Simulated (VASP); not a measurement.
# Si11HO24 (a cell with a defect) in VASP: single point with HSE06

Aim: the single point of Si11HO24 (a cell with a defect) with HSE06.

Everything below comes from runs of VASP 6.6.1. Logs are shortened: lines on timing, memory, paths and dates and some standing lists are left out, and cuts for length are marked.

## (1) The cell of the first run

The cell holds a defect, 36 atoms: a = 7.454 Å, b = 7.454 Å, c = 10.042 Å, α = 70.32°, β = 70.32°, γ = 71.37°.

## (2) Single point, HSE06

Input file POSCAR:

```
Si11HO24
1.0
   -2.5104095144      4.3481568267      5.5092742089
    5.0208190287      0.0000000000      5.5092742089
    5.0208190287      8.6963136534      0.0000000000
Si O H
11 24 1
Direct
    0.4036012543      0.9252389063      0.0365494897
    0.8827620901      0.4479755837      0.2678646254
   -0.0058743681      0.0032268389      0.2669972005
    0.5073934386      0.4918596885      0.0110147705
    0.0835818731      0.5604602423      0.4549192767
    0.5906721817      0.0598755780      0.2087731754
    0.4136376190      0.9098704710      0.5497409061
    0.9165196941      0.4269356598      0.7725453585
    0.0014658586     -0.0044068976      0.7526510038
    0.1208134723      0.5626852119      0.9294866552
    0.5861907414      0.1019819219      0.7031618798
    0.0330015199      0.4986950789      0.3308275690
    0.5633042475      0.9721233316      0.0896103899
    0.0455427188      0.8082478078      0.3924171985
    0.5324263891      0.2993099250      0.1462962894
    0.1846981809      0.0166880430      0.1235523110
    0.6678332269      0.5653633004      0.2956608459
    0.2785492021      0.4411257016      0.4941194708
    0.8218390291      0.9935714927      0.2036096455
    0.4292202572      0.6914314443      0.0658457625
    0.9295179126      0.1988540671      0.3229534528
    0.4518576679     -0.0056416075      0.3686940481
    0.9889981900      0.4798887208      0.0874685128
    0.0871772364      0.4773772792      0.8129733839
    0.5421358239      1.0229786189      0.5885896057
    0.0653300829      0.8032402286      0.8821732022
    0.5932707063      0.3233436027      0.6662705176
    0.1763598247      0.0140914782      0.6055744709
    0.7126062983      0.5019997723      0.8883900225
    0.3481757320      0.4816111941      0.9380252439
    0.8068983292      0.9732579831      0.7260129267
    0.4536794995      0.6848085267      0.6187101957
    0.9522715398      0.1877638563      0.8142008403
    0.4305975650      0.0300996702      0.8632704259
    0.8968194773      0.5407452718      0.6092847419
    0.5228001784      0.4720480001      0.6333147391
```

Input file INCAR.step1:

```
ALGO = Normal ; EDIFF = 1E-5
ENCUT = 520 ; GGA = PE
GGA_COMPAT = False ; ISIF = 2
ISMEAR = -1 ; LASPH = True
LCHARG = False ; LREAL = Auto
LWAVE = True ; NBANDS = 118
NELECT = 192.0 ; NELM = 120
PREC = Accurate ; SIGMA = 0.01
```

Input file INCAR.step2:

```
ALGO = Normal ; EDIFF = 1E-6
ENCUT = 520 ; GGA = PE
GGA_COMPAT = False ; HFSCREEN = 0.2079
ISIF = 2 ; ISMEAR = -1
ISTART = 1 ; LASPH = True
LCHARG = False ; LHFCALC = True
LREAL = Auto ; LWAVE = False
NBANDS = 118 ; NELECT = 192.0
NELM = 120 ; PREC = Accurate
PRECFOCK = Fast ; SIGMA = 0.01
```

Input file KPOINTS:

```
Automatic mesh
0
Gamma
  1 1 1
  0.25 0.25 0.25
```

Potentials or basis: VASP PAW PBE potentials, release 64 (Si, O, H).

Started as:

```console
$ cat potpaw_PBE.64/Si/POTCAR potpaw_PBE.64/O/POTCAR potpaw_PBE.64/H/POTCAR > POTCAR
$ cp INCAR.step1 INCAR
$ mpirun -np 1 vasp_std > vasp.out
$ cp INCAR.step2 INCAR
$ mpirun -np 1 vasp_std > vasp.out
```

OUTCAR:

```text
EDIFF = 1E-6
   ENCUT = 520
   GGA = PE
   HFSCREEN = 0.2079
   ISIF = 2
   ISMEAR = -1
   ISTART = 1
   LASPH = True
   LHFCALC = True
   LREAL = Auto
   NELECT = 192.0
   NELM = 120
   PREC = Accurate
   PRECFOCK = Fast

 ion  position               nearest neighbor table
   1  0.404  0.925  0.037-  16 1.62  34 1.62  20 1.62  13 1.63   6 3.10  11 3.15
   2  0.883  0.448  0.268-  17 1.54  12 1.64  23 1.68  21 1.70
   3  0.994  0.003  0.267-  14 1.61  21 1.61  19 1.64  16 1.65   6 3.13
   4  0.507  0.492  0.011-  29 1.61  15 1.62  30 1.62  20 1.62  10 3.09
   5  0.084  0.560  0.455-  18 1.54  12 1.65  35 1.70  14 1.70   8 2.95
   6  0.591  0.060  0.209-  22 1.60  19 1.62  13 1.64  15 1.64   1 3.10   3 3.13
   7  0.414  0.910  0.550-  32 1.56  25 1.66  22 1.67  28 1.67   9 3.07
   8  0.917  0.427  0.773-  35 1.60  24 1.64  29 1.64  33 1.64   5 2.95  10 3.08   9 3.13
   9  0.001  0.996  0.753-  28 1.61  31 1.63  33 1.64  26 1.64   7 3.07  11 3.11  10 3.12   8 3.13

  10  0.121  0.563  0.929-  23 1.59  24 1.62  30 1.63  26 1.64   8 3.08   4 3.09   9 3.12
  11  0.586  0.102  0.703-  27 1.58  25 1.62  31 1.67  34 1.67   9 3.11   1 3.15
  12  0.033  0.499  0.331-   2 1.64   5 1.65
  13  0.563  0.972  0.090-   1 1.63   6 1.64
  14  0.046  0.808  0.392-   3 1.61   5 1.70
  15  0.532  0.299  0.146-   4 1.62   6 1.64
  16  0.185  0.017  0.124-   1 1.62   3 1.65
  17  0.668  0.565  0.296-   2 1.54
  18  0.279  0.441  0.494-   5 1.54
  19  0.822  0.994  0.204-   6 1.62   3 1.64
  20  0.429  0.691  0.066-   4 1.62   1 1.62
  21  0.930  0.199  0.323-   3 1.61   2 1.70
  22  0.452  0.994  0.369-   6 1.60   7 1.67
  23  0.989  0.480  0.087-  10 1.59   2 1.68
  24  0.087  0.477  0.813-  10 1.62   8 1.64
  25  0.542  0.023  0.589-  11 1.62   7 1.66
  26  0.065  0.803  0.882-  10 1.64   9 1.64
  27  0.593  0.323  0.666-  36 1.05  11 1.58
  28  0.176  0.014  0.606-   9 1.61   7 1.67
  29  0.713  0.502  0.888-   4 1.61   8 1.64
  30  0.348  0.482  0.938-   4 1.62  10 1.63
  31  0.807  0.973  0.726-   9 1.63  11 1.67
  32  0.454  0.685  0.619-   7 1.56
  33  0.952  0.188  0.814-   9 1.64   8 1.64
  34  0.431  0.030  0.863-   1 1.62  11 1.67
  35  0.897  0.541  0.609-   8 1.60   5 1.70
  36  0.523  0.472  0.633-  27 1.05

  LATTYP: Found a base centered monoclinic cell.
 ALAT       =    12.1085520585
 B/A-ratio  =     0.7181959999
 C/A-ratio  =     0.8293013078
 COS(beta)  =    -0.4146506539

  Lattice vectors:

 A1 = (   2.5104095144,  -4.3481568267,  -5.5092742089)
 A2 = (  -5.0208190287,   0.0000000000,  -5.5092742089)
 A3 = (   5.0208190287,   8.6963136534,   0.0000000000)

Analysis of symmetry for initial positions (statically):
=====================================================================
 Subroutine PRICEL returns:
 Original cell was already a primitive cell.

 Routine SETGRP: Setting up the symmetry group for a
 base centered monoclinic supercell.

 Subroutine GETGRP returns: Found  1 space group operations
 (whereof  1 operations were pure point group operations)
 out of a pool of  4 trial point group operations.

The static configuration has the point symmetry C_1 .

Analysis of symmetry for dynamics (positions and initial velocities):
=====================================================================
 Subroutine PRICEL returns:
 Original cell was already a primitive cell.

 Routine SETGRP: Setting up the symmetry group for a
 base centered monoclinic supercell.

 Subroutine GETGRP returns: Found  1 space group operations
 (whereof  1 operations were pure point group operations)
 out of a pool of  4 trial point group operations.

The dynamic configuration has the point symmetry C_1 .

 Subroutine INISYM returns: Found  1 space group operations
 (whereof  1 operations are pure point group operations),
 and found     1 'primitive' translations

----------------------------------------------------------------------------------------

                                     Primitive cell

  volume of cell :     481.0987

  direct lattice vectors                    reciprocal lattice vectors
    -2.510409514  4.348156827  5.509274209    -0.099585346  0.057495626  0.090756056
     5.020819029  0.000000000  5.509274209     0.099585346 -0.057495626  0.090756056
     5.020819029  8.696313653  0.000000000     0.049792673  0.086243439 -0.045378028

  length of vectors
     7.453906763  7.453906763 10.041638057     0.146491126  0.146491126  0.109436770

  position of ions in fractional coordinates (direct lattice)
     0.403601254  0.925238906  0.036549490
     0.882762090  0.447975584  0.267864625
     0.994125632  0.003226839  0.266997201
     0.507393439  0.491859688  0.011014770
     0.083581873  0.560460242  0.454919277
     0.590672182  0.059875578  0.208773175
[... 28 lines left out ...]
     0.896819477  0.540745272  0.609284742
     0.522800178  0.472048000  0.633314739

  ion indices of the primitive-cell ions
   primitive index   ion index
                 1           1
                 2           2
                 3           3
                 4           4
                 5           5
                 6           6
[... 28 lines left out ...]
                35          35
                36          36

----------------------------------------------------------------------------------------

 KPOINTS: Automatic mesh

Automatic generation of k-mesh.
 Grid dimensions read from file:
 generate k-points for:    1    1    1

 Generating k-lattice:

  Cartesian coordinates                     Fractional coordinates (reciprocal lattice)
    -0.099585346  0.057495626  0.090756056     1.000000000  0.000000000  0.000000000
     0.099585346 -0.057495626  0.090756056     0.000000000  1.000000000 -0.000000000
     0.049792673  0.086243439 -0.045378028     0.000000000  0.000000000  1.000000000

  Length of vectors
     0.146491126  0.146491126  0.109436770

  Shift w.r.t. Gamma in fractional coordinates (k-lattice)
     0.250000000  0.250000000  0.250000000

 Subroutine IBZKPT returns following result:
 ===========================================

 Found      1 irreducible k-points:

 Following reciprocal coordinates:
            Coordinates               Weight
  0.250000  0.250000  0.250000      2.000000
   k-points           NKPTS =      1   k-points in BZ     NKDIM =      2   number of bands    NBANDS=    118
   number of dos      NEDOS =    301   number of ions     NIONS =     36
   total plane-waves  NPLWV = 250880
   dimension x,y,z NGX =    56 NGY =   56 NGZ =   80
   dimension x,y,z NGXF=   112 NGYF=  112 NGZF=  160
   ions per type =              11  24   1
   NGX,Y,Z   is equivalent  to a cutoff of  12.49, 12.49, 13.24 a.u.
   NGXF,Y,Z  is equivalent  to a cutoff of  24.98, 24.98, 26.49 a.u.
 SYSTEM =  unknown system
   PREC   = accura    normal or accurate (medium, high low for compatibility)
   ISTART =      1    job   : 0-new  1-cont  2-samecut
   ICHARG =      0    charge: 1-file 2-atom 10-const
   ISPIN  =      1    spin polarized calculation?
   LNONCOLLINEAR =      F non collinear calculations
   LSORBIT =      F    spin-orbit coupling
   LASPH  =      T    aspherical Exc in radial PAW
   ENCUT  =  520.0 eV  38.22 Ry    6.18 a.u.  13.86 13.86 18.67*2*pi/ulx,y,z
   NELM   =    120;   NELMIN=  2; NELMDL=  0     # of ELM steps
   EDIFF  = 0.1E-05   stopping-criterion for ELM
   LREAL  =      T    real-space projection
   EDIFFG = 0.1E-04   stopping-criterion for IOM
   NSW    =      0    number of steps for IOM
   IBRION =     -1    ionic relax: 0-MD 1-quasi-New 2-CG
   NFREE  =      0    steps in history (QN), initial steepest desc. (CG)
   ISIF   =      2    stress and relaxation
   ISYM   =      3    0-nonsym 1-usesym 2-fastsym
   POTIM  = 0.5000    time-step for ionic-motion
   TEBEG  =    0.0;   TEEND  =   0.0 temperature during run
   PSTRESS=    0.0 pullay stress
   NELECT =     192.0000    total number of electrons
   NUPDOWN=      -1.0000    fix difference up-down
   EMIN   =  10.00;   EMAX   =-10.00  energy-range for DOS
   EFERMI =   0.00;   METHOD = LEGACY
   ISMEAR =    -1;   SIGMA  =   0.01  broadening in eV -4-tet -1-fermi 0-gaus
   EFERMI_NEDOS =   21; number of points for ismear=-14 and -15
   IALGO  =     38    algorithm
   IMIX   =      1    mixing-type and parameters
     AMIX     =   0.40;   BMIX     =  1.00
     AMIX_MAG =   1.60;   BMIX_MAG =  1.00
  volume/ion in A,a.u.               =      13.36        90.18
  Fermi-wavevector in a.u.,A,eV,Ry     =   1.205306  2.277697 19.766023  1.452762
  Thomas-Fermi vector in A             =   2.341006
   LORBIT       =      0    0 simple, 1 ext, 2 COOP (PROOUT), +10 PAW based schemes
   GGA     = PE    functional components
   LHFCALC =     T    Hartree Fock is set to
   PRECFOCK=fast      Normal, Fast or Accurate (Low or Medium for compatibility)
   ENCUT4O =  -1.0   cutoff for four orbital integrals eV
   NKREDX  =     1    reduce k-point grid by
   NKREDY  =     1    reduce k-point grid by
   NKREDZ  =     1    reduce k-point grid by
   AEXX    =    0.2500 exact exchange contribution
   HFSCREEN=    0.2079 screening length (either q_TF or 0.3 A-1)
   HFSCREENC=   0.2079 screening length for correlation (either q_TF or 0.3 A-1)
   ENCUTFOCK=  -1.0 apply spherical cutoff to Coloumb kernel
   IVDW    =     0    specifies the selected vdW correction
   LEPSILON=     F    determine dielectric tensor
   LRPA    =     F    only Hartree local field effects (RPA)
 non-spin polarized calculation
  energy-cutoff  :      520.00
  volume of cell :      481.10
 maximum number of plane-waves:     12934
 NGX is ok and might be reduce to    56

 number of electron     192.0000007 magnetization

 Free energy of the ion-electron system (eV)
  ---------------------------------------------------
  ext. energy  EPLUGINS =         0.00000000
  ---------------------------------------------------
  free energy    TOTEN  =      -329.29827781 eV

  energy without entropy =     -329.29827781  energy(sigma->0) =     -329.29827781

 E-fermi :   1.7408     XC(G=0):  -7.3842

 val. band max:        1.3935599392   @ k =   0.2500   0.2500   0.2500
 cond. band min:       6.7140231418   @ k =   0.2500   0.2500   0.2500
 fundamental gap:      5.3204632027
 Fermi energy:         1.7407834971

 k-point     1 :       0.2500    0.2500    0.2500
  band No.  band energies     occupation
      1     -22.2993      2.00000
      2     -21.9404      2.00000
      3     -21.6851      2.00000
      4     -21.5217      2.00000
      5     -21.5035      2.00000
      6     -21.1808      2.00000
[... 100 lines left out ...]
    107       9.8424      0.00000
    108      10.0452      0.00000
 [bands above 108 left out]

------------------------ aborting loop because EDIFF is reached ----------------------------------------

  FORCE on cell =-STRESS in cart. coord.  units (eV):
  Direction    XX          YY          ZZ          XY          YZ          ZX
  --------------------------------------------------------------------------------------
  -------------------------------------------------------------------------------------
  Total        6.7748299      5.2490682      6.7978416      1.9431777      3.2116312     -5.2485684
  in kB       22.5618565     17.4806930     22.6384909      6.4712617     10.6955249    -17.4790289
  external PRESSURE =      20.8936802 kB  Pullay stress =       0.0000000 kB

 VOLUME and BASIS-vectors are now :
 -----------------------------------------------------------------------------
  energy-cutoff  :      520.00
  volume of cell :      481.10
      direct lattice vectors                 reciprocal lattice vectors
    -2.510409514  4.348156827  5.509274209    -0.099585346  0.057495626  0.090756056
     5.020819029  0.000000000  5.509274209     0.099585346 -0.057495626  0.090756056
     5.020819029  8.696313653  0.000000000     0.049792673  0.086243439 -0.045378028

 POSITION                                       TOTAL-FORCE (eV/Angst)
 -----------------------------------------------------------------------------------
      3.81576      2.07277      7.32094        -0.000215      0.009113     -0.006495
      1.37801      6.16782      7.33140        -0.024519     -0.033954      0.014051
     -1.13892      6.64451      5.49469        -0.037378     -0.034489      0.019406
      1.25108      2.30201      5.50516         0.014372     -0.006083      0.007095
      4.88821      4.31955      3.54820        -0.000332      0.025437      0.011095
     -0.13399      4.38389      3.58405         0.002742     -0.038659      0.009105
[... 28 lines left out ...]
      3.52271      9.19804      7.91994        -0.353520      0.385093      0.199251
      4.23738      7.78072      5.48089        -0.224750      0.213399     -0.121206
 -----------------------------------------------------------------------------------
    total drift:                               -0.005759     -0.006328     -0.003939

  FREE ENERGIE OF THE ION-ELECTRON SYSTEM (eV)
  ---------------------------------------------------
  free  energy   TOTEN  =      -329.2982778099 eV

  energy  without entropy=     -329.2982778099  energy(sigma->0) =     -329.29827781
```

It took 10 min on 1 thread of AMD EPYC 7R43 (Zen 3), shared host; peak memory 0.71 GiB.

What came out:

```
Free energy   : -329.2983 eV
Largest force : 0.714 eV/Å
```

Forces in eV/Å, atoms in the order of the input:
```
Si   0.000  0.009 -0.006
Si  -0.025 -0.034  0.014
Si  -0.037 -0.034  0.019
Si   0.014 -0.006  0.007
Si   0.000  0.025  0.011
Si   0.003 -0.039  0.009
Si   0.018 -0.067  0.020
Si   0.101  0.044 -0.037
Si   0.022  0.018  0.005
Si  -0.069  0.034 -0.018
Si  -0.028  0.010  0.024
O    0.235  0.003 -0.175
O    0.320 -0.041 -0.189
O   -0.166 -0.269 -0.088
O   -0.284 -0.196 -0.016
O   -0.108  0.228 -0.139
O   -0.581  0.299  0.287
O    0.422 -0.511 -0.248
O    0.338  0.147  0.032
O   -0.127 -0.228  0.177
O   -0.160 -0.310  0.105
O   -0.141  0.186  0.202
O    0.063  0.087  0.192
O    0.345  0.017 -0.202
O    0.168  0.128 -0.218
O   -0.246 -0.259 -0.122
O   -0.042 -0.101 -0.306
O   -0.046  0.398 -0.167
O   -0.107  0.059 -0.175
O    0.356  0.110  0.032
O    0.280  0.031  0.252
O    0.321 -0.261  0.358
O   -0.112 -0.325  0.120
O   -0.149  0.250  0.163
O   -0.354  0.385  0.199
H   -0.225  0.213 -0.121
```

Caveat: the k points lie up to 0.92 Å⁻¹ apart, too coarse for converged energies, forces and pressures; the cell carries a net charge on a neutralising background, which shifts energy and pressure; the cell is charged against a uniform background, so pressure and absolute levels hang on convention; the PAW data sets were made with another functional, which shifts forces and pressure a little.
